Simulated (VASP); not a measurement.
# ZnGeN3 (I4/mcm) in VASP: a series of runs

The runs below take ZnGeN3 through single point, with PBE.

All numbers are computed with VASP 6.6.1; they aren't measurements. Logs are shortened: lines on timing, memory, paths and dates and some standing lists are left out, and cuts for length are marked.

**1. The cell of the first run**

It takes space group I4/mcm (No. 140, tetragonal). The conventional cell has a = 4.697 Å, b = 4.697 Å, c = 8.993 Å, α = 90.00°, β = 90.00°, γ = 90.00°. Within 3.1 Å of Zn (site symmetry -42m) lie 8 N at 2.35 Å. Within 2.6 Å of Ge (site symmetry 4/m) lie 6 N at 1.93 to 2.25 Å. N (site symmetry m2m) has 1 N at 1.37 Å within 1.8 Å. N (site symmetry 422) has 2 Ge at 2.25 Å and 4 Zn at 2.35 Å and 8 N at 2.96 Å within 3.0 Å.

**2. Single point, PBE**

The input, INCAR:

```
SYSTEM = ZnGeN3
  ALGO = Normal
  EDIFF = 1E-6
  ENCUT = 1330
  GGA = PE
  GGA_COMPAT = .False.
  ISIF = 2
  ISMEAR = 0
  LASPH = .True.
  LCHARG = .False.
  LREAL = .False.
  LWAVE = .False.
  NBANDS = 52
  NELM = 120
  PREC = Accurate
  SIGMA = 0.1
```

The input, KPOINTS:

```
k-points
0
Gamma
  6 6 6
  0 0 0
```

The input, POSCAR:

```
ZnGeN3
1.0
   -2.3483763300      2.3483763300      4.4963081603
    2.3483763300     -2.3483763300      4.4963081603
    2.3483763300      2.3483763300     -4.4963081603
Zn Ge N
2 2 6
Direct
    0.7500000000      0.2500000000      0.5000000000
    0.2500000000      0.7500000000      0.5000000000
    0.5000000000      0.5000000000      0.0000000000
    0.0000000000      0.0000000000      0.0000000000
    0.3971433422      0.8971433422      0.2942866844
    0.8971433422      0.6028566578      0.5000000000
    0.7500000000      0.7500000000      0.0000000000
    0.6028566578      0.1028566578      0.7057133156
    0.1028566578      0.3971433422      0.5000000000
    0.2500000000      0.2500000000      0.0000000000
```

Potentials or basis: VASP PAW PBE potentials, release 64 (Zn, Ge_d, N_h).

Started as:

```bash
> cat potpaw_PBE.64/Zn/POTCAR potpaw_PBE.64/Ge_d/POTCAR potpaw_PBE.64/N_h/POTCAR > POTCAR
> mpirun -np 1 vasp_std > vasp.out
```

OUTCAR:

```text
SYSTEM = ZnGeN3
   EDIFF = 1E-6
   ENCUT = 1330
   GGA = PE
   ISIF = 2
   ISMEAR = 0
   LASPH = .True.
   LREAL = .False.
   NELM = 120
   PREC = Accurate

 ion  position               nearest neighbor table
   1  0.750  0.250  0.500-
   2  0.250  0.750  0.500-
   3  0.500  0.500  0.000-   5 1.93   8 1.93   6 1.93   9 1.93
   4  0.000  0.000  0.000-   5 1.93   8 1.93   9 1.93   6 1.93
   5  0.397  0.897  0.294-   8 1.37   4 1.93   3 1.93
   6  0.897  0.603  0.500-   9 1.37   4 1.93   3 1.93
   7  0.750  0.750  0.000-
   8  0.603  0.103  0.706-   5 1.37   4 1.93   3 1.93
   9  0.103  0.397  0.500-   6 1.37   3 1.93   4 1.93
  10  0.250  0.250  0.000-

  LATTYP: Found a body centered tetragonal cell.
 ALAT       =     4.6967526600
 C/A-ratio  =     1.9146454948

  Lattice vectors:

 A1 = (  -2.3483763300,   2.3483763300,   4.4963081603)
 A2 = (   2.3483763300,  -2.3483763300,   4.4963081603)
 A3 = (   2.3483763300,   2.3483763300,  -4.4963081603)

Analysis of symmetry for initial positions (statically):
=====================================================================
 Subroutine PRICEL returns:
 Original cell was already a primitive cell.

 Routine SETGRP: Setting up the symmetry group for a
 body centered tetragonal supercell.

 Subroutine GETGRP returns: Found 16 space group operations
 (whereof  8 operations were pure point group operations)
 out of a pool of 16 trial point group operations.

The static configuration has the point symmetry C_4h.
 The point group associated with its full space group is D_4h.

Analysis of symmetry for dynamics (positions and initial velocities):
=====================================================================
 Subroutine PRICEL returns:
 Original cell was already a primitive cell.

 Routine SETGRP: Setting up the symmetry group for a
 body centered tetragonal supercell.

 Subroutine GETGRP returns: Found 16 space group operations
 (whereof  8 operations were pure point group operations)
 out of a pool of 16 trial point group operations.

The dynamic configuration has the point symmetry C_4h.
 The point group associated with its full space group is D_4h.

[... 104 lines left out ...]
 SYSTEM =  ZnGeN3
   PREC   = accura    normal or accurate (medium, high low for compatibility)
   ISTART =      0    job   : 0-new  1-cont  2-samecut
   ICHARG =      2    charge: 1-file 2-atom 10-const
   ISPIN  =      1    spin polarized calculation?
   LNONCOLLINEAR =      F non collinear calculations
   LSORBIT =      F    spin-orbit coupling
   LASPH  =      T    aspherical Exc in radial PAW
   ENCUT  = 1330.0 eV  97.75 Ry    9.89 a.u.  16.62 16.62 16.62*2*pi/ulx,y,z
   NELM   =    120;   NELMIN=  2; NELMDL= -5     # of ELM steps
   EDIFF  = 0.1E-05   stopping-criterion for ELM
   LREAL  =      F    real-space projection
[... 7 lines left out ...]
   TEBEG  =    0.0;   TEEND  =   0.0 temperature during run
   PSTRESS=    0.0 pullay stress
   NELECT =      82.0000    total number of electrons
   NUPDOWN=      -1.0000    fix difference up-down
   EMIN   =  10.00;   EMAX   =-10.00  energy-range for DOS
   EFERMI =   0.00;   METHOD = LEGACY
   ISMEAR =     0;   SIGMA  =   0.10  broadening in eV -4-tet -1-fermi 0-gaus
   EFERMI_NEDOS =   21; number of points for ismear=-14 and -15
   IALGO  =     38    algorithm
   IMIX   =      4    mixing-type and parameters
     AMIX     =   0.40;   BMIX     =  1.00
     AMIX_MAG =   1.60;   BMIX_MAG =  1.00
  volume/ion in A,a.u.               =       9.92        66.93
  Fermi-wavevector in a.u.,A,eV,Ry     =   1.536487  2.903540 32.120540  2.360793
  Thomas-Fermi vector in A             =   2.643129
   LORBIT       =      0    0 simple, 1 ext, 2 COOP (PROOUT), +10 PAW based schemes
   GGA     = PE    functional components
   LHFCALC =     F    Hartree Fock is set to
   AEXX    =    0.0000 exact exchange contribution
   IVDW    =     0    specifies the selected vdW correction
   LEPSILON=     F    determine dielectric tensor
   LRPA    =     F    only Hartree local field effects (RPA)
 non-spin polarized calculation
 Gauss-broadening in eV      SIGMA  =   0.10
  energy-cutoff  :     1330.00
  volume of cell :       99.19
 maximum number of plane-waves:     10950
 NGX is ok and might be reduce to    70

 number of electron      82.0000002 magnetization

 Free energy of the ion-electron system (eV)
  ---------------------------------------------------
  ext. energy  EPLUGINS =         0.00000000
  ---------------------------------------------------
  free energy    TOTEN  =       -54.02963936 eV

  energy without entropy =      -54.01218083  energy(sigma->0) =      -54.02091010

 E-fermi :   6.7930     XC(G=0): -12.2306

 val. band max:        6.7625517757   @ k =   0.5000   0.0000  -0.0000
 cond. band min:       6.7945107860   @ k =  -0.1667  -0.3333   0.1667
 fundamental gap:      0.0319590102
 Fermi energy:         6.7930029405

 k-point     1 :       0.0000    0.0000    0.0000
  band No.  band energies     occupation
      1     -18.8945      2.00000
      2     -18.7849      2.00000
      3     -18.6921      2.00000
      4     -18.6643      2.00000
      5     -18.6457      2.00000
      6     -18.6221      2.00000
[... 1309 lines left out ...]
     51      15.1346      0.00000
     52      15.3190      0.00000

 [... further k-points ...]
[... 5 lines left out ...]
  --------------------------------------------------------------------------------------
  -------------------------------------------------------------------------------------
  Total        0.0072209      0.0072209      0.2266774      0.0000000     -0.0000000      0.0000000
  in kB        0.1166403      0.1166403      3.6615708      0.0000000     -0.0000000      0.0000000
  external PRESSURE =       1.2982838 kB  Pullay stress =       0.0000000 kB

 VOLUME and BASIS-vectors are now :
 -----------------------------------------------------------------------------
  energy-cutoff  :     1330.00
  volume of cell :       99.19
      direct lattice vectors                 reciprocal lattice vectors
    -2.348376330  2.348376330  4.496308160     0.000000000  0.212913064  0.111202342
     2.348376330 -2.348376330  4.496308160     0.212913064  0.000000000  0.111202342
     2.348376330  2.348376330 -4.496308160     0.212913064  0.212913064  0.000000000

 POSITION                                       TOTAL-FORCE (eV/Angst)
 -----------------------------------------------------------------------------------
      0.00000      2.34838      2.24815        -0.000000      0.000000      0.000000
      2.34838      0.00000      2.24815        -0.000000      0.000000      0.000000
      0.00000      0.00000      4.49631        -0.000000      0.000000      0.000000
      0.00000      0.00000      0.00000        -0.000000      0.000000      0.000000
      1.86528     -0.48309      4.49631        -0.018080     -0.018080      0.000000
      0.48309      1.86528      4.49631         0.018080     -0.018080      0.000000
      0.00000      0.00000      6.74446        -0.000000      0.000000      0.000000
      0.48309      2.83147     -0.00000         0.018080      0.018080     -0.000000
      1.86528      0.48309      0.00000        -0.018080      0.018080     -0.000000
      0.00000      0.00000      2.24815        -0.000000      0.000000      0.000000
 -----------------------------------------------------------------------------------
    total drift:                                0.000000     -0.000000     -0.000000

  FREE ENERGIE OF THE ION-ELECTRON SYSTEM (eV)
  ---------------------------------------------------
  free  energy   TOTEN  =       -54.0296393630 eV

  energy  without entropy=      -54.0121808302  energy(sigma->0) =      -54.02091010
```

stdout:

```text
POSCAR found type information on POSCAR ZnGeN
 POSCAR found :  3 types and      10 ions
 scaLAPACK will be used
 LDA part: xc-table for (Slater+PW92), standard interpolation
 POSCAR, INCAR and KPOINTS ok, starting setup
 FFT: planning ... GRIDC
 FFT: planning ... GRID_SOFT
 FFT: planning ... GRID
 WAVECAR not read
 entering main loop
```

It took 18 min on 1 thread of Intel Xeon Platinum 8375C at 2.90GHz (Ice Lake), shared host; peak memory 0.99 GiB.

Results:

```yaml
Free_energy: -54.0296 eV
Pressure: 0.1 GPa
Largest_force: 0.026 eV/Å
Band_gap_on_the_k_mesh: zero (bands 41 and 42 overlap by 0.50 eV)
```

Forces on the atoms (eV/Å):
```
Zn   0.000  0.000  0.000
Zn   0.000  0.000  0.000
Ge   0.000  0.000  0.000
Ge   0.000  0.000  0.000
N   -0.018 -0.018  0.000
N    0.018 -0.018  0.000
N    0.000  0.000  0.000
N    0.018  0.018  0.000
N   -0.018  0.018  0.000
N    0.000  0.000  0.000
```

**3. Single point, PBE**

This run uses another cell than the first one, of 9.94 Å³/atom.

The input, INCAR:

```
PREC = Accurate
ENCUT = 1330
EDIFF = 1E-6
ISMEAR = 0
SIGMA = 0.1
LREAL = False
LASPH = True
NELM = 120
ALGO = Normal
ISIF = 2
LWAVE = False
LCHARG = False
GGA = PE
NBANDS = 52
GGA_COMPAT = False
```

The input, KPOINTS:

```
Automatic mesh
0
Gamma
  4 4 4
```

The input, POSCAR:

```
ZnGeN3
1.0
   -2.3437982711      2.3437982711      4.5253160548
    2.3437982711     -2.3437982711      4.5253160548
    2.3437982711      2.3437982711     -4.5253160548
Zn Ge N
2 2 6
Direct
    0.7500000000      0.2500000000      0.5000000000
    0.2500000000      0.7500000000      0.5000000000
    0.5000000000      0.5000000000      0.0000000000
    0.0000000000      0.0000000000      0.0000000000
    0.3970303931      0.8970303931      0.2940607862
    0.8970303931      0.6029696069      0.5000000000
    0.7500000000      0.7500000000      0.0000000000
    0.6029696069      0.1029696069      0.7059392138
    0.1029696069      0.3970303931      0.5000000000
    0.2500000000      0.2500000000      0.0000000000
```

Potentials or basis: VASP PAW PBE potentials, release 64 (Zn, Ge_d, N_h).

Started as:

```bash
> cat potpaw_PBE.64/Zn/POTCAR potpaw_PBE.64/Ge_d/POTCAR potpaw_PBE.64/N_h/POTCAR > POTCAR
> mpirun -np 1 vasp_std > vasp.out
```

Run time: 11 min. Hardware: 1 thread of Intel Xeon Platinum 8375C at 2.90GHz (Ice Lake), shared host; peak memory 0.78 GiB.

It converged, with:

```
Free energy            : -54.0367 eV
Pressure               : 0.1 GPa
Largest force          : 0.020 eV/Å
Band gap on the k mesh : zero (bands 41 and 42 overlap by 0.45 eV)
```

Forces in eV/Å, atoms in the order of the input:
```
Zn   0.000  0.000  0.000
Zn   0.000  0.000  0.000
Ge   0.000  0.000  0.000
Ge   0.000  0.000  0.000
N   -0.014 -0.014  0.000
N    0.014 -0.014  0.000
N    0.000  0.000  0.000
N    0.014  0.014  0.000
N   -0.014  0.014  0.000
N    0.000  0.000  0.000
```

Stress tensor (GPa, compression positive):
```
-0.09  0.00  0.00
 0.00 -0.09  0.00
 0.00  0.00  0.40
```

Levels at points of the mesh, in eV from the Fermi level:
| k point | band 39 | band 40 | band 41 | band 42 | band 43 | band 44 |
| --- | --- | --- | --- | --- | --- | --- |
| (0.00, 0.00, 0.00) | -0.70 | -0.18 | 0.26 | 0.26 | 0.33 | 2.54 |
| (0.50, 0.00, 0.00) | -1.79 | -1.79 | -0.04 | -0.04 | 2.98 | 2.98 |
| (0.50, 0.50, 0.00) | -1.64 | -0.08 | 0.18 | 0.25 | 1.32 | 3.83 |
| (0.50, 0.50, 0.50) | -1.82 | -0.32 | -0.32 | -0.19 | 0.88 | 2.63 |

Caveat: the k points lie up to 0.38 Å⁻¹ apart.

The gap in the log of VASP goes by the Fermi energy; the results here count the filled bands.